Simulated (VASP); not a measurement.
# HfO2 (P1) in VASP: relaxation of cell and atoms with PBE

Aim: the relaxation of cell and atoms of HfO2 with PBE.

Everything below comes from runs of VASP 6.6.1. Logs are shortened: lines on timing, memory, paths and dates and some standing lists are left out, and cuts for length are marked.

## 1. The cell of the first run

The typed cell holds 6 atoms: a = 4.859 Å, b = 4.845 Å, c = 3.251 Å, α = 89.13°, β = 90.79°, γ = 90.70°.

## 2. Relaxation of cell and atoms, PBE

Contents of INCAR:

```
SYSTEM = HfO2
ALGO = Normal ; EDIFF = 1E-6
EDIFFG = -0.01 ; ENCUT = 600
GGA = PE ; IBRION = 2
ISIF = 3 ; ISMEAR = 0
LASPH = .True. ; LCHARG = .False.
LREAL = .False. ; LWAVE = .False.
NELM = 100 ; NSW = 100
PREC = Accurate ; SIGMA = 0.05
```

Contents of KPOINTS:

```
k-points
0
Gamma
  6 6 8
  0 0 0
```

Contents of POSCAR:

```
HfO2
1.0
    4.8583282187     -0.0295033482     -0.0336594781
   -0.0295033482      4.8449875023      0.0369498625
   -0.0223300024      0.0245128732      3.2509757230
Hf O
2 4
Direct
   -0.0074070870      0.0208132354      0.0432500815
    0.5174439260      0.5000775870      0.5169078202
    0.2259210074      0.7794986767      0.4345157343
    0.2746649124      0.3100452055     -0.0164606461
    0.6921095036      0.6984107818      0.0128919970
    0.7972677376      0.1911545136      0.5088950131
```

Potentials or basis: VASP PAW PBE potentials, release 64 (Hf_pv, O).

The run is started by

```bash
cat potpaw_PBE.64/Hf_pv/POTCAR potpaw_PBE.64/O/POTCAR > POTCAR
mpirun -np 1 vasp_std > vasp.out
```

OUTCAR:

```text
SYSTEM = HfO2
   EDIFF = 1E-6
   EDIFFG = -0.01
   ENCUT = 600
   GGA = PE
   IBRION = 2
   ISIF = 3
   ISMEAR = 0
   LASPH = .True.
   LREAL = .False.
   NELM = 100
   NSW = 100
   PREC = Accurate

 ion  position               nearest neighbor table
   1  0.993  0.021  0.043-   4 1.96   6 1.99   3 2.05   5 2.13   6 2.13   3 2.59   2 3.66   2 3.68
                             2 3.73   2 3.76   2 3.81   2 3.83
   2  0.517  0.500  0.517-   3 1.98   6 2.04   5 2.06   5 2.07   4 2.13   4 2.28   1 3.66   1 3.68
                             1 3.73   1 3.76   1 3.81   1 3.83
   3  0.226  0.779  0.435-   2 1.98   1 2.05   1 2.59
   4  0.275  0.310  0.984-   1 1.96   2 2.13   2 2.28
   5  0.692  0.698  0.013-   2 2.06   2 2.07   1 2.13
   6  0.797  0.191  0.509-   1 1.99   2 2.04   1 2.13

  LATTYP: Found a triclinic cell.
 ALAT       =     4.8452182239
 B/A-ratio  =     1.4074832782
 C/A-ratio  =     0.6710007007
 COS(alpha) =     0.0009431363
 COS(beta)  =     0.0152068806
 COS(gamma) =     0.7017863128

  Lattice vectors:

 A1 = (   0.0295033482,  -4.8449875023,  -0.0369498625)
 A2 = (  -4.8288248705,  -4.8154841541,  -0.0032903844)
 A3 = (   0.0223300024,  -0.0245128732,  -3.2509757230)

Analysis of symmetry for initial positions (statically):
=====================================================================
 Subroutine PRICEL returns:
 Original cell was already a primitive cell.

 Routine SETGRP: Setting up the symmetry group for a
 triclinic supercell.

 Subroutine GETGRP returns: Found  1 space group operations
 (whereof  1 operations were pure point group operations)
 out of a pool of  2 trial point group operations.

The static configuration has the point symmetry C_1 .

Analysis of symmetry for dynamics (positions and initial velocities):
=====================================================================
 Subroutine PRICEL returns:
 Original cell was already a primitive cell.

 Routine SETGRP: Setting up the symmetry group for a
 triclinic supercell.

 Subroutine GETGRP returns: Found  1 space group operations
 (whereof  1 operations were pure point group operations)
 out of a pool of  2 trial point group operations.

The dynamic configuration has the point symmetry C_1 .

 Subroutine INISYM returns: Found  1 space group operations
 (whereof  1 operations are pure point group operations),
 and found     1 'primitive' translations

----------------------------------------------------------------------------------------

                                     Primitive cell

  volume of cell :      76.5124

  direct lattice vectors                    reciprocal lattice vectors
     4.858328219 -0.029503348 -0.033659478     0.205849399  0.001242800  0.001404548
    -0.029503348  4.844987502  0.036949862     0.001242800  0.206418254 -0.001547890
    -0.022330002  0.024512873  3.250975723     0.002117168 -0.002333236  0.307632094

  length of vectors
     4.858534397  4.845218224  3.251144823     0.205857942  0.206427799  0.307648228

  position of ions in fractional coordinates (direct lattice)
     0.992592913  0.020813235  0.043250081
     0.517443926  0.500077587  0.516907820
     0.225921007  0.779498677  0.434515734
     0.274664912  0.310045206  0.983539354
     0.692109504  0.698410782  0.012891997
     0.797267738  0.191154514  0.508895013

  ion indices of the primitive-cell ions
   primitive index   ion index
                 1           1
                 2           2
                 3           3
                 4           4
                 5           5
                 6           6

----------------------------------------------------------------------------------------

 KPOINTS: k-points

Automatic generation of k-mesh.
 Grid dimensions read from file:
 generate k-points for:    6    6    8

 Generating k-lattice:

  Cartesian coordinates                     Fractional coordinates (reciprocal lattice)
     0.034308233  0.000207133  0.000234091     0.166666667  0.000000000  0.000000000
     0.000207133  0.034403042 -0.000257982    -0.000000000  0.166666667  0.000000000
     0.000264646 -0.000291655  0.038454012     0.000000000  0.000000000  0.125000000

  Length of vectors
     0.034309657  0.034404633  0.038456028

  Shift w.r.t. Gamma in fractional coordinates (k-lattice)
     0.000000000  0.000000000  0.000000000

 Subroutine IBZKPT returns following result:
 ===========================================

 Found    148 irreducible k-points:

 Following reciprocal coordinates:
            Coordinates               Weight
  0.000000  0.000000  0.000000      1.000000
  0.166667 -0.000000  0.000000      2.000000
  0.333333 -0.000000  0.000000      2.000000
  0.500000 -0.000000  0.000000      1.000000
 -0.000000  0.166667 -0.000000      2.000000
  0.166667  0.166667  0.000000      2.000000
[... 16 lines left out ...]
  0.333333  0.000000  0.125000      2.000000
  0.500000  0.000000  0.125000      2.000000
 [... further k-points ...]
   k-points           NKPTS =    148   k-points in BZ     NKDIM =    148   number of bands    NBANDS=     26
   number of dos      NEDOS =    301   number of ions     NIONS =      6
   total plane-waves  NPLWV =  44800
   dimension x,y,z NGX =    40 NGY =   40 NGZ =   28
   dimension x,y,z NGXF=    80 NGYF=   80 NGZF=   56
   ions per type =               2   4
   NGX,Y,Z   is equivalent  to a cutoff of  13.69, 13.72, 14.32 a.u.
   NGXF,Y,Z  is equivalent  to a cutoff of  27.37, 27.45, 28.64 a.u.
 SYSTEM =  HfO2
   PREC   = accura    normal or accurate (medium, high low for compatibility)
   ISTART =      0    job   : 0-new  1-cont  2-samecut
   ICHARG =      2    charge: 1-file 2-atom 10-const
   ISPIN  =      1    spin polarized calculation?
   LNONCOLLINEAR =      F non collinear calculations
   LSORBIT =      F    spin-orbit coupling
   LASPH  =      T    aspherical Exc in radial PAW
   ENCUT  =  600.0 eV  44.10 Ry    6.64 a.u.   9.70  9.68  6.49*2*pi/ulx,y,z
   NELM   =    100;   NELMIN=  2; NELMDL= -5     # of ELM steps
   EDIFF  = 0.1E-05   stopping-criterion for ELM
   LREAL  =      F    real-space projection
   EDIFFG = -.1E-01   stopping-criterion for IOM
   NSW    =    100    number of steps for IOM
   IBRION =      2    ionic relax: 0-MD 1-quasi-New 2-CG
   NFREE  =      1    steps in history (QN), initial steepest desc. (CG)
   ISIF   =      3    stress and relaxation
   ISYM   =      2    0-nonsym 1-usesym 2-fastsym
   POTIM  = 0.5000    time-step for ionic-motion
   TEBEG  =    0.0;   TEEND  =   0.0 temperature during run
   PSTRESS=    0.0 pullay stress
   NELECT =      44.0000    total number of electrons
   NUPDOWN=      -1.0000    fix difference up-down
   EMIN   =  10.00;   EMAX   =-10.00  energy-range for DOS
   EFERMI =   0.00;   METHOD = LEGACY
   ISMEAR =     0;   SIGMA  =   0.05  broadening in eV -4-tet -1-fermi 0-gaus
   EFERMI_NEDOS =   21; number of points for ismear=-14 and -15
   IALGO  =     38    algorithm
   IMIX   =      4    mixing-type and parameters
     AMIX     =   0.40;   BMIX     =  1.00
     AMIX_MAG =   1.60;   BMIX_MAG =  1.00
  volume/ion in A,a.u.               =      12.75        86.06
  Fermi-wavevector in a.u.,A,eV,Ry     =   1.361388  2.572650 25.216714  1.853376
  Thomas-Fermi vector in A             =   2.487968
   LORBIT       =      0    0 simple, 1 ext, 2 COOP (PROOUT), +10 PAW based schemes
   GGA     = PE    functional components
   LHFCALC =     F    Hartree Fock is set to
   AEXX    =    0.0000 exact exchange contribution
   IVDW    =     0    specifies the selected vdW correction
   LEPSILON=     F    determine dielectric tensor
   LRPA    =     F    only Hartree local field effects (RPA)
 conjugate gradient relaxation of ions
 non-spin polarized calculation
 Gauss-broadening in eV      SIGMA  =   0.05
  energy-cutoff  :      600.00
  volume of cell :       76.51
 maximum number of plane-waves:      2576
   NGX = 19   NGY = 19   NGZ = 13

--------------------------------------- Ionic step        1  -------------------------------------------

 number of electron      43.9999998 magnetization

 Free energy of the ion-electron system (eV)
  ---------------------------------------------------
  ext. energy  EPLUGINS =         0.00000000
  ---------------------------------------------------
  free energy    TOTEN  =       -60.12958286 eV

  energy without entropy =      -60.12958286  energy(sigma->0) =      -60.12958286

------------------------ aborting loop because EDIFF is reached ----------------------------------------

  FORCE on cell =-STRESS in cart. coord.  units (eV):
  Direction    XX          YY          ZZ          XY          YZ          ZX
  --------------------------------------------------------------------------------------
  -------------------------------------------------------------------------------------
  Total        1.7379583      2.3267015      0.5681084     -0.2231486     -0.1631312     -0.6315246
  in kB       36.3930228     48.7213637     11.8962475     -4.6727547     -3.4159834    -13.2241889
  external PRESSURE =      32.3368780 kB  Pullay stress =       0.0000000 kB
[... 101 lines left out ...]
  FREE ENERGIE OF THE ION-ELECTRON SYSTEM (eV)
  ---------------------------------------------------
  free  energy   TOTEN  =       -60.5156264741 eV

  energy  without entropy=      -60.5156264741  energy(sigma->0) =      -60.51562647

[... ionic steps 4 to 25 ...]

--------------------------------------- Ionic step       26  -------------------------------------------

 number of electron      44.0000007 magnetization

------------------------ aborting loop because EDIFF is reached ----------------------------------------
[... 75 lines left out ...]
--------------------------------------- Ionic step       28  -------------------------------------------

 number of electron      44.0000007 magnetization

 Free energy of the ion-electron system (eV)
  ---------------------------------------------------
  ext. energy  EPLUGINS =         0.00000000
  ---------------------------------------------------
  free energy    TOTEN  =       -60.90470177 eV

  energy without entropy =      -60.90470177  energy(sigma->0) =      -60.90470177

 E-fermi :   2.5168     XC(G=0): -10.8604

 val. band max:        2.2357302241   @ k =   0.0000   0.0000   0.0000
 cond. band min:       6.1359009998   @ k =   0.0000   0.0000   0.0000
 fundamental gap:      3.9001707757
 Fermi energy:         2.5167589726

 k-point     1 :       0.0000    0.0000    0.0000
  band No.  band energies     occupation
      1     -27.2929      2.00000
      2     -27.2926      2.00000
      3     -27.0225      2.00000
      4     -27.0225      2.00000
      5     -26.9058      2.00000
      6     -26.8519      2.00000
[... 685 lines left out ...]
     25       7.9208      0.00000
     26       7.9217      0.00000

 [... further k-points ...]

------------------------ aborting loop because EDIFF is reached ----------------------------------------

  FORCE on cell =-STRESS in cart. coord.  units (eV):
  Direction    XX          YY          ZZ          XY          YZ          ZX
  --------------------------------------------------------------------------------------
  -------------------------------------------------------------------------------------
  Total       -0.0085524     -0.0101343     -0.0362494     -0.0013363      0.0128428     -0.0115743
  in kB       -0.1801210     -0.2134378     -0.7634447     -0.0281427      0.2704816     -0.2437653
  external PRESSURE =      -0.3856678 kB  Pullay stress =       0.0000000 kB
[... 21 lines left out ...]
  FREE ENERGIE OF THE ION-ELECTRON SYSTEM (eV)
  ---------------------------------------------------
  free  energy   TOTEN  =       -60.9047017699 eV

  energy  without entropy=      -60.9047017699  energy(sigma->0) =      -60.90470177

 reached required accuracy - stopping structural energy minimisation
```

It took 74 min on 1 thread of Oxide Virtual Turin-like, shared host; peak memory 0.41 GiB.

What came out:

* Free energy: -60.9047 eV
* Relaxed volume: 12.68 Å³/atom
* Relaxed cell: a = 4.857 Å, b = 4.858 Å, c = 3.224 Å, α = 90.02°, β = 89.98°, γ = 90.00°
* Space group after relaxing (to 0.1 Å): P4_2/mnm (No. 136)
* Energy gained by relaxing: 129.2 meV/atom
* Ionic steps: 28
* Pressure after relaxing: 0.0 GPa
* Largest force after relaxing: 0.009 eV/Å
* Band gap on the k mesh: 3.90 eV

Forces in eV/Å, atoms in the order of the input:
```
Hf   0.000  0.007  0.005
Hf   0.000 -0.005  0.003
O   -0.001 -0.002  0.003
O    0.000 -0.001 -0.005
O    0.001  0.001 -0.004
O   -0.001  0.000 -0.002
```

Step by step:
```
step  energy change (eV)  largest force (eV/Å)  pressure (GPa)  volume (Å³)
   1              0.0000                2.7088            3.23        76.51
   2             -0.3532                1.9858           -4.36        79.39
   3             -0.3860                1.4244           -3.32        78.72
   4             -0.5909                1.0104            0.96        76.70
   5             -0.5993                1.1713            2.37        76.21
   6             -0.7148                0.5684           -0.35        76.46
   7             -0.7152                0.5766           -0.45        76.48
   8             -0.7605                0.2904           -0.30        76.17
   9             -0.7628                0.2651           -0.16        76.09
  10             -0.7699                0.1284            0.28        75.93
  11             -0.7707                0.1742            0.53        75.85
  12             -0.7724                0.0736           -0.48        76.21
  13             -0.7725                0.0741           -0.38        76.17
  14             -0.7733                0.0652            0.13        76.02
  15             -0.7733                0.0655            0.12        76.01
  16             -0.7739                0.0400            0.03        76.04
  17             -0.7740                0.0286           -0.04        76.06
  18             -0.7742                0.0311            0.03        76.04
  19             -0.7743                0.0382            0.08        76.02
  20             -0.7744                0.0321           -0.04        76.07
  21             -0.7745                0.0355           -0.18        76.12
  22             -0.7747                0.0317           -0.04        76.08
  23             -0.7747                0.0309            0.12        76.03
  24             -0.7749                0.0258            0.04        76.05
  25             -0.7749                0.0380           -0.06        76.08
  26             -0.7750                0.0202            0.00        76.06
  27             -0.7751                0.0136            0.05        76.04
  28             -0.7751                0.0086           -0.04        76.07
```

Final structure:
```xyz
6
Lattice="4.8571 0.0001 0.0018 0.0000 4.8578 -0.0017 -0.0001 0.0000 3.2242" Properties=species:S:1:pos:R:3 pbc="T T T"
Hf    4.8570    4.8575    3.2234
Hf    2.4285    2.4290    1.6122
O     0.9466    3.9124    1.6103
O     1.4820    1.4834    0.0007
O     3.3748    3.3746    0.0006
O     3.9108    0.9457    1.6136
```

Caveat: spin-orbit coupling is left out, which moves the levels of the heavy elements. A k mesh can miss the band edges.
